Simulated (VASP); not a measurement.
# Mg12F (a cell with a defect) in VASP: a series of runs

The runs below take Mg12F (a cell with a defect) through single point, with PBE.

All numbers are computed with VASP 6.6.1; they aren't measurements. Logs are shortened: lines on timing, memory, paths and dates and some standing lists are left out, and cuts for length are marked.

## 1. The cell of the first run

The cell holds a defect, 13 atoms: a = 6.420 Å, b = 9.630 Å, c = 5.213 Å, α = 90.00°, β = 90.00°, γ = 120.00°.

## 2. Single point, PBE

File INCAR:

```
SYSTEM = Mg12F
  PREC = Accurate
  ENCUT = 520
  EDIFF = 1E-6
  ISMEAR = -1
  SIGMA = 0.05
  LREAL = .FALSE.
  LASPH = .TRUE.
  NELM = 100
  ALGO = Normal
  ISIF = 2
  LWAVE = .FALSE.
  LCHARG = .FALSE.
  GGA = PE
  NBANDS = 28
```

File KPOINTS:

```
regular mesh
0
G
  3 2 3
  0 0 0
```

File POSCAR:

```
Mg12F
1.0
    6.4200000000      0.0000000000      0.0000000000
   -4.8150000000      8.3398250000      0.0000000000
    0.0000000000      0.0000000000      5.2130400000
Mg F
12 1
Direct
    0.0004985530     -0.0018732374     -0.0100831059
    0.1602063108      0.2140551410      0.4944062657
   -0.0137784502      0.3276323117      0.0077765210
    0.1630118033      0.5596145356      0.4883070731
    0.0051608493      0.6708958802     -0.0111386515
    0.1711103779      0.8917222245      0.5015640054
    0.4935663982     -0.0034445742     -0.0014801205
    0.6633394144      0.2174054865      0.5126222935
    0.5013754031      0.3280441568      0.0135077081
    0.6787927909      0.5600633342      0.4908932042
    0.5066542246      0.6750170279      0.0078053849
    0.6660624407      0.8922934243      0.5079327832
    0.3522659841      0.4533252890      0.7370242388
```

Potentials or basis: VASP PAW PBE potentials, release 64 (Mg, F).

The run is started by

```
cat potpaw_PBE.64/Mg/POTCAR potpaw_PBE.64/F/POTCAR > POTCAR
mpirun -np 1 vasp_std > vasp.out
```

OUTCAR:

```text
SYSTEM = Mg12F
   PREC = Accurate
   ENCUT = 520
   EDIFF = 1E-6
   ISMEAR = -1
   LREAL = .FALSE.
   LASPH = .TRUE.
   NELM = 100
   ISIF = 2
   GGA = PE

 ion  position               nearest neighbor table
   1  0.000  0.998  0.990-  12 3.13   6 3.14  11 3.14   2 3.15   5 3.17   7 3.17   2 3.19   9 3.20
                             3 3.22   6 3.24   7 3.25  12 3.28
   2  0.160  0.214  0.494-  13 2.36  12 3.14   6 3.14   9 3.14   1 3.15   3 3.18   1 3.19   8 3.21
                             8 3.22   3 3.29   9 3.30   4 3.32  10 3.33
   3  0.986  0.328  0.008-  13 2.48   9 3.11   8 3.14   4 3.17   7 3.18   2 3.18   8 3.19   1 3.22
                             5 3.25   2 3.29   9 3.31   4 3.33  11 3.34
   4  0.163  0.560  0.488-  13 2.33  10 3.11  11 3.15   3 3.17   5 3.17   6 3.17   5 3.17  12 3.22
                             8 3.26  10 3.31  11 3.31   2 3.32   3 3.33
   5  0.005  0.671  0.989-   7 3.14   6 3.14   1 3.17  10 3.17   4 3.17   4 3.17  10 3.18  11 3.20
                            11 3.22   6 3.25   3 3.25   9 3.27
   6  0.171  0.892  0.502-   5 3.14   1 3.14   2 3.14   8 3.15   7 3.15   4 3.17  12 3.18   7 3.18
                            10 3.18   1 3.24  12 3.25   5 3.25
   7  0.494  0.997  0.999-   8 3.13   5 3.14  11 3.14  12 3.14   6 3.15   9 3.17   1 3.17   3 3.18
                             6 3.18  12 3.22   1 3.25   8 3.25
   8  0.663  0.217  0.513-   7 3.13  12 3.14   3 3.14   6 3.15   9 3.18   9 3.18   3 3.19   2 3.21
                             2 3.22   7 3.25  10 3.25   4 3.26
   9  0.501  0.328  0.014-  13 2.37   3 3.11   2 3.14  10 3.15   7 3.17   8 3.18   8 3.18   1 3.20
                             5 3.27   2 3.30   3 3.31  11 3.32  10 3.34
  10  0.679  0.560  0.491-  13 2.22   4 3.11   9 3.15  11 3.16   5 3.17   6 3.18   5 3.18  12 3.24
                             8 3.25  11 3.31   4 3.31   2 3.33   9 3.34
  11  0.507  0.675  0.008-  13 2.33   7 3.14   1 3.14   4 3.15  10 3.16  12 3.17  12 3.18   5 3.20
                             5 3.22  10 3.31   4 3.31   9 3.32   3 3.34
  12  0.666  0.892  0.508-   1 3.13   2 3.14   8 3.14   7 3.14  11 3.17   6 3.18  11 3.18   4 3.22
                             7 3.22  10 3.24   6 3.25   1 3.28
  13  0.352  0.453  0.737-  10 2.22  11 2.33   4 2.33   2 2.36   9 2.37   3 2.48

  LATTYP: Found a simple monoclinic cell.
 ALAT       =     6.4200000000
 B/A-ratio  =     0.8120000000
 C/A-ratio  =     1.3228757108
 COS(beta)  =    -0.1889822286

  Lattice vectors:

 A1 = (   6.4200000000,   0.0000000000,   0.0000000000)
 A2 = (   0.0000000000,   0.0000000000,   5.2130400000)
 A3 = (  -1.6050000000,  -8.3398250000,   0.0000000000)

Analysis of symmetry for initial positions (statically):
=====================================================================
 Subroutine PRICEL returns:
 Original cell was already a primitive cell.

 Routine SETGRP: Setting up the symmetry group for a
 simple monoclinic supercell.

 Subroutine GETGRP returns: Found  1 space group operations
 (whereof  1 operations were pure point group operations)
 out of a pool of  4 trial point group operations.

The static configuration has the point symmetry C_1 .

Analysis of symmetry for dynamics (positions and initial velocities):
=====================================================================
 Subroutine PRICEL returns:
 Original cell was already a primitive cell.

 Routine SETGRP: Setting up the symmetry group for a
 simple monoclinic supercell.

 Subroutine GETGRP returns: Found  1 space group operations
 (whereof  1 operations were pure point group operations)
 out of a pool of  4 trial point group operations.

The dynamic configuration has the point symmetry C_1 .

 Subroutine INISYM returns: Found  1 space group operations
 (whereof  1 operations are pure point group operations),
 and found     1 'primitive' translations

----------------------------------------------------------------------------------------

                                     Primitive cell

  volume of cell :     279.1149

  direct lattice vectors                    reciprocal lattice vectors
     6.420000000  0.000000000  0.000000000     0.155763240  0.089929945  0.000000000
    -4.815000000  8.339825000  0.000000000     0.000000000  0.119906593  0.000000000
     0.000000000  0.000000000  5.213040000     0.000000000  0.000000000  0.191826650

  length of vectors
     6.420000000  9.630000313  5.213040000     0.179859895  0.119906593  0.191826650

  position of ions in fractional coordinates (direct lattice)
     0.000498553  0.998126763  0.989916894
     0.160206311  0.214055141  0.494406266
     0.986221550  0.327632312  0.007776521
     0.163011803  0.559614536  0.488307073
     0.005160849  0.670895880  0.988861349
     0.171110378  0.891722225  0.501564005
     0.493566398  0.996555426  0.998519880
[... 28 lines left out ...]
 Grid dimensions read from file:
 generate k-points for:    3    2    3

 Generating k-lattice:

  Cartesian coordinates                     Fractional coordinates (reciprocal lattice)
     0.051921080  0.029976648  0.000000000     0.333333333  0.000000000  0.000000000
     0.000000000  0.059953296  0.000000000     0.000000000  0.500000000  0.000000000
     0.000000000  0.000000000  0.063942217     0.000000000  0.000000000  0.333333333

  Length of vectors
     0.059953298  0.059953296  0.063942217

  Shift w.r.t. Gamma in fractional coordinates (k-lattice)
     0.000000000  0.000000000  0.000000000

 -----------------------------------------------------------------------------
|                                                                             |
|           W    W    AA    RRRRR   N    N  II  N    N   GGGG   !!!           |
|           W    W   A  A   R    R  NN   N  II  NN   N  G    G  !!!           |
|           W    W  A    A  R    R  N N  N  II  N N  N  G       !!!           |
|           W WW W  AAAAAA  RRRRR   N  N N  II  N  N N  G  GGG   !            |
|           WW  WW  A    A  R   R   N   NN  II  N   NN  G    G                |
|           W    W  A    A  R    R  N    N  II  N    N   GGGG   !!!           |
|                                                                             |
|     Your reciprocal lattice and k-lattice belong to different lattice       |
|     classes:                                                                |
|                                                                             |
|        The reciprocal lattice is simple monoclinic,                         |
|        whereas your k-lattice is hexagonal.                                 |
|                                                                             |
|     Results are often still useful ...                                      |
|                                                                             |
 -----------------------------------------------------------------------------

 Subroutine IBZKPT returns following result:
 ===========================================

 Found     10 irreducible k-points:

 Following reciprocal coordinates:
            Coordinates               Weight
  0.000000  0.000000  0.000000      1.000000
  0.333333  0.000000  0.000000      2.000000
  0.000000  0.500000  0.000000      1.000000
  0.333333  0.500000  0.000000      2.000000
  0.000000  0.000000  0.333333      2.000000
  0.333333  0.000000  0.333333      2.000000
 -0.333333  0.000000  0.333333      2.000000
  0.000000  0.500000  0.333333      2.000000
  0.333333  0.500000  0.333333      2.000000
 -0.333333  0.500000  0.333333      2.000000
   k-points           NKPTS =     10   k-points in BZ     NKDIM =     10   number of bands    NBANDS=     28
   number of dos      NEDOS =    301   number of ions     NIONS =     13
   total plane-waves  NPLWV = 138240
   dimension x,y,z NGX =    48 NGY =   72 NGZ =   40
   dimension x,y,z NGXF=    96 NGYF=  144 NGZF=   80
   ions per type =              12   1
   NGX,Y,Z   is equivalent  to a cutoff of  12.43, 12.43, 12.76 a.u.
   NGXF,Y,Z  is equivalent  to a cutoff of  24.86, 24.86, 25.51 a.u.
 SYSTEM =  Mg12F
   PREC   = accura    normal or accurate (medium, high low for compatibility)
   ISTART =      0    job   : 0-new  1-cont  2-samecut
   ICHARG =      2    charge: 1-file 2-atom 10-const
   ISPIN  =      1    spin polarized calculation?
   LNONCOLLINEAR =      F non collinear calculations
   LSORBIT =      F    spin-orbit coupling
   LASPH  =      T    aspherical Exc in radial PAW
   ENCUT  =  520.0 eV  38.22 Ry    6.18 a.u.  11.94 17.91  9.69*2*pi/ulx,y,z
   NELM   =    100;   NELMIN=  2; NELMDL= -5     # of ELM steps
   EDIFF  = 0.1E-05   stopping-criterion for ELM
   LREAL  =      F    real-space projection
[... 7 lines left out ...]
   TEBEG  =    0.0;   TEEND  =   0.0 temperature during run
   PSTRESS=    0.0 pullay stress
   NELECT =      31.0000    total number of electrons
   NUPDOWN=      -1.0000    fix difference up-down
   EMIN   =  10.00;   EMAX   =-10.00  energy-range for DOS
   EFERMI =   0.00;   METHOD = LEGACY
   ISMEAR =    -1;   SIGMA  =   0.05  broadening in eV -4-tet -1-fermi 0-gaus
   EFERMI_NEDOS =   21; number of points for ismear=-14 and -15
   IALGO  =     38    algorithm
   IMIX   =      4    mixing-type and parameters
     AMIX     =   0.40;   BMIX     =  1.00
     AMIX_MAG =   1.60;   BMIX_MAG =  1.00
  volume/ion in A,a.u.               =      21.47       144.89
  Fermi-wavevector in a.u.,A,eV,Ry     =   0.786927  1.487076  8.425461  0.619254
  Thomas-Fermi vector in A             =   1.891564
   LORBIT       =      0    0 simple, 1 ext, 2 COOP (PROOUT), +10 PAW based schemes
   GGA     = PE    functional components
   LHFCALC =     F    Hartree Fock is set to
   AEXX    =    0.0000 exact exchange contribution
   IVDW    =     0    specifies the selected vdW correction
   LEPSILON=     F    determine dielectric tensor
   LRPA    =     F    only Hartree local field effects (RPA)
 non-spin polarized calculation
  energy-cutoff  :      520.00
  volume of cell :      279.11
 maximum number of plane-waves:      7549
   NGX = 23   NGY = 35   NGZ = 19

 number of electron      30.9999998 magnetization

 Free energy of the ion-electron system (eV)
  ---------------------------------------------------
  ext. energy  EPLUGINS =         0.00000000
  ---------------------------------------------------
  free energy    TOTEN  =       -23.31425673 eV

  energy without entropy =      -23.25258274  energy(sigma->0) =      -23.28341973

 E-fermi :   2.8540     XC(G=0):  -8.5960

 val. band max:        2.8373700159   @ k =  -0.3333   0.0000   0.3333
 cond. band min:       2.8650881874   @ k =   0.3333   0.0000   0.3333
 fundamental gap:      0.0277181714
 Fermi energy:         2.8540127577

 k-point     1 :       0.0000    0.0000    0.0000
  band No.  band energies     occupation
      1     -22.9482      2.00000
      2      -5.0091      2.00000
      3      -4.9580      2.00000
      4      -4.8690      2.00000
      5      -3.9306      2.00000
      6      -1.6837      2.00000
[... 289 lines left out ...]
     26       6.5724      0.00000
     27       6.7216      0.00000
 [bands above 27 left out]

------------------------ aborting loop because EDIFF is reached ----------------------------------------

  FORCE on cell =-STRESS in cart. coord.  units (eV):
  Direction    XX          YY          ZZ          XY          YZ          ZX
  --------------------------------------------------------------------------------------
  -------------------------------------------------------------------------------------
  Total        0.1646944     -0.3167505      1.5357323     -0.0887425      0.0385376     -0.1005934
  in kB        0.9453800     -1.8182133      8.8154215     -0.5094004      0.2212136     -0.5774269
  external PRESSURE =       2.6475294 kB  Pullay stress =       0.0000000 kB

 VOLUME and BASIS-vectors are now :
 -----------------------------------------------------------------------------
  energy-cutoff  :      520.00
  volume of cell :      279.11
      direct lattice vectors                 reciprocal lattice vectors
     6.420000000  0.000000000  0.000000000     0.155763240  0.089929945  0.000000000
    -4.815000000  8.339825000  0.000000000     0.000000000  0.119906593  0.000000000
     0.000000000  0.000000000  5.213040000     0.000000000  0.000000000  0.191826650

 POSITION                                       TOTAL-FORCE (eV/Angst)
 -----------------------------------------------------------------------------------
     -4.80278      8.32420      5.16048         0.000235      0.006834      0.026804
     -0.00215      1.78518      2.57736        -0.005354      0.036696     -0.039952
      4.75399      2.73240      0.04054         0.028929      0.016011      0.053356
     -1.64801      4.66709      2.54556         0.046811     -0.030069     -0.033599
     -3.19723      5.59515      5.15497         0.003138     -0.009008      0.023853
     -3.19511      7.43681      2.61467        -0.000236     -0.002708     -0.023169
     -1.62972      8.31110      5.20532         0.000746      0.003296      0.021815
      3.21183      1.81312      2.67232        -0.000131      0.011873     -0.025576
      1.63930      2.73583      0.07042        -0.039445      0.012005      0.036559
      1.66114      4.67083      2.55905        -0.063127     -0.026913     -0.013444
      0.00251      5.62952      0.04069        -0.004116     -0.048318      0.026345
     -0.02027      7.44157      2.64787        -0.001687     -0.004760     -0.024871
      0.07879      3.78065      3.84214         0.034239      0.035060     -0.028120
 -----------------------------------------------------------------------------------
    total drift:                                0.000327     -0.000293     -0.000248

  FREE ENERGIE OF THE ION-ELECTRON SYSTEM (eV)
  ---------------------------------------------------
  free  energy   TOTEN  =       -23.3142567304 eV

  energy  without entropy=      -23.2525827378  energy(sigma->0) =      -23.28341973
```

Run time: 63 s. Hardware: 1 thread of Intel Xeon Platinum 8559C (Emerald Rapids), shared host; peak memory 0.38 GiB.

Results:

- Free energy: -23.3143 eV
- Pressure: 0.3 GPa
- Largest force: 0.070 eV/Å
- Band gap on the k mesh: zero (an odd number of electrons rules out a gap without spin polarisation)

Forces on the atoms (eV/Å):
```
Mg   0.000  0.007  0.027
Mg  -0.005  0.037 -0.040
Mg   0.029  0.016  0.053
Mg   0.047 -0.030 -0.034
Mg   0.003 -0.009  0.024
Mg   0.000 -0.003 -0.023
Mg   0.001  0.003  0.022
Mg   0.000  0.012 -0.026
Mg  -0.039  0.012  0.037
Mg  -0.063 -0.027 -0.013
Mg  -0.004 -0.048  0.026
Mg  -0.002 -0.005 -0.025
F    0.034  0.035 -0.028
```

Stress tensor (GPa, compression positive):
```
 0.09 -0.05 -0.06
-0.05 -0.18  0.02
-0.06  0.02  0.88
```

Caveat: the k points lie up to 0.40 Å⁻¹ apart, too coarse for converged energies and pressures of a metal.

## 3. Single point, PBE

File INCAR:

```
  PREC = Accurate
  ENCUT = 520
  EDIFF = 1E-6
  ISMEAR = -1
  SIGMA = 0.05
  LREAL = False
  LASPH = True
  NELM = 60
  ALGO = Normal
  ISIF = 2
  LWAVE = False
  LCHARG = False
  GGA = PE
  NBANDS = 28
```

File KPOINTS:

```
Automatic mesh
0
Gamma
  3 2 3
```

File POSCAR:

```
Mg12F
1.0
    6.4200000000      0.0000000000      0.0000000000
   -4.8150000000      8.3398250000      0.0000000000
    0.0000000000      0.0000000000      5.2130400000
Mg F
12 1
Direct
   -0.0523025715      0.0200244010      0.0873194911
    0.2255554703      0.2182899521      0.5226317082
    0.0070346754      0.3295872515     -0.0090734005
    0.2254620182      0.5853719952      0.5483748446
   -0.0500566300      0.6828320738     -0.0658349063
    0.1978987371      0.9096593753      0.4971187637
    0.4535047371      0.0379024740     -0.1076147507
    0.7698009009      0.2868165699      0.4914215122
    0.5384476749      0.3550434212      0.0307881773
    0.7107398311      0.5775181134      0.5130211930
    0.4953282423      0.7221614362      0.0444654175
    0.6819703175      0.9272376818      0.5257392999
    0.3508465193      0.4782834172      0.9746520265
```

Potentials or basis: VASP PAW PBE potentials, release 64 (Mg, F).

The run is started by

```
cat potpaw_PBE.64/Mg/POTCAR potpaw_PBE.64/F/POTCAR > POTCAR
mpirun -np 1 vasp_std > vasp.out
```

Wall time 66 s (1 thread of Intel Xeon Platinum 8559C (Emerald Rapids), shared host); peak memory 0.37 GiB.

It converged, with:

```
Free energy            : -21.5290 eV
Pressure               : 3.4 GPa
Largest force          : 1.941 eV/Å
Band gap on the k mesh : zero (an odd number of electrons rules out a gap without spin polarisation)
```

Forces in eV/Å, atoms in the order of the input:
```
Mg   0.735 -0.045 -1.040
Mg  -0.147  0.319  0.188
Mg  -0.415  0.176  0.151
Mg  -0.268  0.132 -0.351
Mg   0.951  0.773  1.505
Mg  -0.470 -0.820 -1.572
Mg   0.557  0.318  1.742
Mg  -0.417 -0.600 -0.050
Mg  -0.209  0.100 -0.056
Mg  -0.496 -0.154 -1.172
Mg  -0.082 -0.180  0.060
Mg   0.153 -0.329  0.565
F    0.107  0.311  0.028
```

Stress tensor (GPa, compression positive):
```
0.86 1.90 0.78
1.90 2.82 1.20
0.78 1.20 6.39
```

Levels at points of the mesh, in eV from the Fermi level:
| k point | band 12 | band 13 | band 14 | band 15 | band 16 | band 17 | band 18 | band 19 |
| --- | --- | --- | --- | --- | --- | --- | --- | --- |
| (0.00, 0.00, 0.00) | -1.39 | -1.08 | -0.12 | -0.01 | 0.35 | 0.48 | 0.77 | 0.91 |
| (0.00, 0.50, 0.00) | -1.66 | -1.04 | -0.86 | -0.69 | -0.52 | 0.04 | 0.48 | 1.67 |

Caveat: the k points lie up to 0.40 Å⁻¹ apart, too coarse for converged energies and pressures of a metal.

## 4. Single point, PBE

File INCAR:

```
SYSTEM = Mg12F
  PREC = Accurate
  ENCUT = 520
  EDIFF = 1E-6
  ISMEAR = -1
  SIGMA = 0.05
  LREAL = .FALSE.
  LASPH = .TRUE.
  NELM = 80
  ALGO = Normal
  ISIF = 2
  LWAVE = .FALSE.
  LCHARG = .FALSE.
  GGA = PE
  NBANDS = 28
```

File KPOINTS:

```
regular mesh
0
G
  3 2 3
  0 0 0
```

File POSCAR:

```
Mg12F
1.0
    6.4200000000      0.0000000000      0.0000000000
   -4.8150000000      8.3398250000      0.0000000000
    0.0000000000      0.0000000000      5.2130400000
Mg F
12 1
Direct
    0.0044429098      0.0152281373      0.0962777957
    0.1069705553      0.2356284454      0.4294231389
    0.0222590220      0.2977160792     -0.0278532296
    0.1873085258      0.6093293325      0.5987101576
   -0.0384158664      0.6372315966      0.0605021254
    0.1187136492      0.8926566205      0.5852439268
    0.4403660810     -0.0172065961      0.0948007305
    0.6440762999      0.2409283168      0.4884290165
    0.4709433137      0.3039991846     -0.0514479076
    0.6270084031      0.5489084004      0.5042547151
    0.5134371185      0.7149670407      0.1278716450
    0.6662725214      0.9415305477      0.5946050673
    0.2052532624      0.5006699781      1.3151251477
```

The run is started by

```
cat potpaw_PBE.64/Mg/POTCAR potpaw_PBE.64/F/POTCAR > POTCAR
mpirun -np 1 vasp_std > vasp.out
```

Wall time 66 s (1 thread of Intel Xeon Platinum 8559C (Emerald Rapids), shared host); peak memory 0.38 GiB.

Results (log left out):

* Free energy: -21.4124 eV
* Pressure: 3.3 GPa
* Largest force: 2.268 eV/Å
* Band gap on the k mesh: zero (an odd number of electrons rules out a gap without spin polarisation)

Forces on the atoms (eV/Å):
```
Mg   0.166 -1.417 -0.792
Mg   0.847  0.618  2.011
Mg  -1.614  0.827 -1.183
Mg  -0.427  0.314  1.103
Mg  -0.429  0.232 -0.074
Mg  -0.048  0.221  0.025
Mg   0.096  0.179 -0.221
Mg  -0.108 -0.004 -0.234
Mg   0.238  0.223  0.398
Mg   0.368  0.097  0.693
Mg   0.196 -0.376 -0.838
Mg   0.153 -0.291  0.180
F    0.563 -0.624 -1.069
```

Stress tensor (GPa, compression positive):
```
 2.57 -1.95 -0.45
-1.95  1.47  0.29
-0.45  0.29  5.88
```

Levels at points of the mesh, in eV from the Fermi level:
| k point | band 12 | band 13 | band 14 | band 15 | band 16 | band 17 | band 18 | band 19 |
| --- | --- | --- | --- | --- | --- | --- | --- | --- |
| (0.00, 0.00, 0.00) | -1.54 | -1.22 | -0.17 | 0.03 | 0.19 | 0.54 | 0.77 | 1.10 |
| (0.00, 0.50, 0.00) | -1.68 | -1.25 | -1.04 | -0.75 | -0.32 | 0.20 | 0.32 | 1.54 |

Caveat: the k points lie up to 0.40 Å⁻¹ apart, too coarse for converged energies and pressures of a metal.

(Part 1 of 2 ends here.)

The gap in the log of VASP goes by the Fermi energy; the results here count the filled bands.